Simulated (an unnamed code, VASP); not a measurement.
## Al3H: VASP beside the unnamed code

Contents of INCAR:

```
  PREC = Accurate
  ENCUT = 600
  EDIFF = 1E-7
  ISMEAR = 0
  SIGMA = 0.1
  LREAL = F
  LASPH = T
  NELM = 60
  ALGO = Normal
  ISIF = 3
  LWAVE = F
  LCHARG = F
  GGA = PE
  IBRION = 2
  NSW = 90
  EDIFFG = -0.04
```

KPOINTS

```
Automatic mesh
0
Gamma
  6 6 6
```

File POSCAR:

```
Al3H
1.0
    3.6699781770      0.0000000000      0.0000000000
    0.0000000000      3.6699781770      0.0000000000
    0.0000000000      0.0000000000      3.6322559236
Al H
3 1
Direct
    0.0000000000      0.5000000000      0.5000000000
    0.5000000000      0.0000000000      0.5000000000
    0.5000000000      0.5000000000      0.0000000000
    0.0000000000      0.0000000000      0.0000000000
```

Input for the unnamed code:

```yaml
crystal:
  lattice:
    - [3.669978177, 0.0, 0.0]
    - [0.0, 3.669978177, 0.0]
    - [0.0, 0.0, 3.6322559236]
  atoms:
    - { symbol: Al, position: [0.0, 0.5, 0.5] }
    - { symbol: Al, position: [0.5, 0.0, 0.5] }
    - { symbol: Al, position: [0.5, 0.5, 0.0] }
    - { symbol: H, position: [0.0, 0.0, 0.0] }
basis:
  ecutwfc: 420
kpoints:
  mp_grid: { grid: [6, 6, 6] }
hamiltonian:
  xc: pbe
scf:
  occupations: { method: gaussian, width: 0.1 }
  lower_state_search: "off"
output:
  forces: true
  stress: true
  eigenvalues: true
relax:
  adjacent_minimum: "off"
  f_tol: 0.04
  max_steps: 70
  cell: { stress_tol: 0.4 }
```

Alike in both runs: task relaxation of cell and atoms; functional PBE; k mesh 6 × 6 × 6; occupations gaussian, width 0.1 eV; no spin polarisation.

|  | VASP | unnamed code |
| --- | --- | --- |
| version | VASP 6.6.1 | unnamed code |
| potentials or method | VASP PAW PBE potentials, release 64 (Al, H) | scalar-relativistic, plane waves, PAW |
| plane-wave cutoff (eV) | 600 | 420 |
| valence electrons in the cell | 10 | 10 |

```tsv
	VASP	unnamed code	unnamed code less VASP
gap on the k mesh at the Fermi level, each at its own relaxed structure (eV)	none	none	-
relaxed volume (Å³/atom)	14.82	14.79	-0.030
relaxed length of the cell vector where the two differ most in proportion (Å)	3.913	3.907	-0.0068
```

A gap of «none» marks a metal or a gap that the smearing closes.

Noted on VASP's run: the volume moved by over 15 %.

How long it took:

|  | VASP | unnamed code |
| --- | --- | --- |
| wall time | not given | 5.5 s |
| run on | 1 core | 1 thread |
| processor | Intel Xeon Platinum 8559C (Emerald Rapids) | AMD EPYC 7B13 (Zen 3) |
| launch command | `mpirun -np 1 vasp_std > vasp.out` | `dft run input.yaml --threads 1 --pin off --max-ram 2560MiB --backend cpu --events-out ev --progress --plain --runs-dir out` |

Each time is that of a single run on a shared host, so it is rough. The unnamed code's time covers its whole relaxation, of 5 steps. The unnamed code was a development build. These times show the scale of the cost.
